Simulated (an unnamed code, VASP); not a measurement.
**P in VASP and in the unnamed code**

INCAR

```
ALGO     = Normal         # electronic algorithm
EDIFF    = 1E-6           # SCF threshold, eV
ENCUT    = 520            # plane-wave cutoff, eV
GGA      = PS             # functional
ISIF     = 2              # what is computed and relaxed
ISMEAR   = 0              # smearing method
LASPH    = T              # aspherical terms in the spheres
LCHARG   = F              # write CHGCAR
LREAL    = F              # projectors in reciprocal space
LWAVE    = F              # write WAVECAR
NBANDS   = 18             # bands
NELM     = 80             # most SCF steps
PREC     = Accurate       # precision mode
SIGMA    = 0.05           # smearing width, eV
```

Contents of KPOINTS:

```
k-points
0
Gamma
  8 1 6
```

Contents of POSCAR:

```
P
1.0
    3.2837277200      0.0000000000      0.0000000000
    0.0000000000     34.8570309900      0.0000000000
    0.0000000000      0.0000000000      4.7247264042
P
4
Direct
    0.0000000000      0.9702614300      0.5921507200
    0.0000000000      0.0297385700      0.4078492800
    0.5000000000      0.0297385700      0.0921507200
    0.5000000000      0.9702614300      0.9078492800
```

Input for the unnamed code:

```yaml
crystal:
  lattice:
    - [3.28372772, 0.0, 0.0]
    - [0.0, 34.85703099, 0.0]
    - [0.0, 0.0, 4.7247264042]
  atoms:
    - { symbol: P, position: [0.0, 0.97026143, 0.59215072] }
    - { symbol: P, position: [0.0, 0.02973857, 0.40784928] }
    - { symbol: P, position: [0.5, 0.02973857, 0.09215072] }
    - { symbol: P, position: [0.5, 0.97026143, 0.90784928] }
basis:
  ecutwfc: 420
kpoints:
  mp_grid: { grid: [8, 1, 6] }
hamiltonian:
  xc: pbesol
scf:
  occupations: { method: gaussian, width: 0.05 }
output:
  forces: true
  stress: true
  eigenvalues: true
```

Change from the starting cell: strain +0.0200 x Voigt [0, 0, 1, 0, 0, 0], atoms carried along.

Alike in both runs: task single point; functional PBEsol; k mesh 8 × 1 × 6; occupations gaussian, width 0.05 eV; no spin polarisation.

|  | VASP | unnamed code |
| --- | --- | --- |
| version | VASP 6.6.1 | unnamed code |
| potentials or method | VASP PAW PBE potentials, release 64 (P) | scalar-relativistic, plane waves, PAW |
| plane-wave cutoff (eV) | 520 | 420 |
| valence electrons in the cell | 20 | 20 |

VASP gave:

| Property | Result |
| --- | --- |
| gap on the k mesh at the Fermi level (eV) | 1.01 |
| least direct gap on the mesh (eV) | 1.01 |
| rms of the force components (eV/Å) | 0.027 |

Task: What did the unnamed code give for the same quantities?

Result: gap on the k mesh at the Fermi level (eV): 1.00; least direct gap on the mesh (eV): 1.00; rms of the force components (eV/Å): 0.020.

VASP's potentials were made for PBE, not for PBEsol. Atom by atom the forces differ by 0.011 eV/Å (rms over components).

How long it took:

- unnamed code: 9.9 s of wall time on 1 thread of an Arm Neoverse V1, started by `dft run input.yaml --threads 1 --pin off --max-ram 2560MiB --backend cpu --events-out ev --progress --plain --runs-dir out`.

Each run was timed once on a host shared with other jobs, which can slow it. A run may also have computed things that aren't shown. The unnamed code was a development build.
